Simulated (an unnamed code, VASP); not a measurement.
Two plane-wave programs on ZnAu

```
CELL_PARAMETERS angstrom
3.19304 0.00000 0.00000
0.00000 3.19304 0.00000
0.00000 0.00000 3.19304
ATOMIC_POSITIONS crystal
Zn 0.50000 0.50000 0.50000
Au 0.00000 0.00000 0.00000
```

Alike in both runs: functional PBE; k mesh 6 × 6 × 6; occupations gaussian, width 0.1 eV; no spin polarisation.

The unnamed code relaxed the structure, and its values are those at the end. VASP's run is a single point on that final structure, the one shown.

|  | VASP | unnamed code |
| --- | --- | --- |
| version | VASP 6.6.1 | unnamed code |
| potentials or method | VASP PAW PBE potentials, release 64 (Zn, Au), cutoff 500 eV | scalar-relativistic, plane waves, PAW |
| valence electrons in the cell | 23 | 31 |

The unnamed code gave:

| Property | Result |
| --- | --- |
| gap on the k mesh at the Fermi level (eV) | none |
| pressure (GPa) | -0.4 |

Question: Estimate VASP's values.

Answer: gap on the k mesh at the Fermi level (eV): none; pressure (GPa): -0.3.

A gap of «none» marks a metal or a gap that the smearing closes. The functional is the same, so the differences come from potentials, cutoffs and numerics. VASP's potentials hold 23 valence electrons a cell and the unnamed code's 31, so a difference there can come from the potentials and not from the codes.

Spin-orbit coupling is off throughout.
